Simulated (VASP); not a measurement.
Set up this calculation in VASP 6.6.1, as the native input.

- Task: single point
- Functional: PBE
- Potentials or basis: VASP PAW PBE potentials, release 64 (Gd)
- Cutoff: 520 eV
- k mesh: 1 × 1 × 1
- Occupations: fermi-dirac, width 0.1 eV
- Spin: no spin polarisation
- Dipole correction: no
- Further INCAR settings: ALGO = Normal; EDIFF = 1e-06; NBANDS = 15

The structure of Gd lies in POSCAR:

```
Gd
1.0
    9.0000000000      0.0000000000      0.0000000000
    0.0000000000      9.0000000000      0.0000000000
    0.0000000000      0.0000000000      9.0000000000
Gd
1
Direct
    0.5100000000      0.5200000000      0.4900000000
```

These files were run (other wordings do the same):

INCAR

```
SYSTEM = Gd
PREC = Accurate
ENCUT = 520
EDIFF = 1E-6
ISMEAR = -1
SIGMA = 0.1
LREAL = .FALSE.
LASPH = .TRUE.
NELM = 200
ALGO = Normal
ISIF = 2
LWAVE = .FALSE.
LCHARG = .FALSE.
GGA = PE
NBANDS = 15
GGA_COMPAT = .FALSE.
LMAXMIX = 6
```

KPOINTS

```
regular mesh
0
G
  1 1 1
  0 0 0
```

Potentials or basis: VASP PAW PBE potentials, release 64 (Gd).

Run with:

```console
$ cat potpaw_PBE.64/Gd/POTCAR > POTCAR
$ mpirun -np 1 vasp_gam > vasp.out
```

It gave:

```
Gap between the frontier levels : zero (filled and empty bands touch)
```

Caveat: spin-orbit coupling is left out, which moves the levels of the heavy elements; the run has no spin polarisation.

Run time: 2.3 min on 1 thread of Intel(R) Xeon(R) Platinum 8488C (Sapphire Rapids) (shared host), peak memory 0.66 GiB.
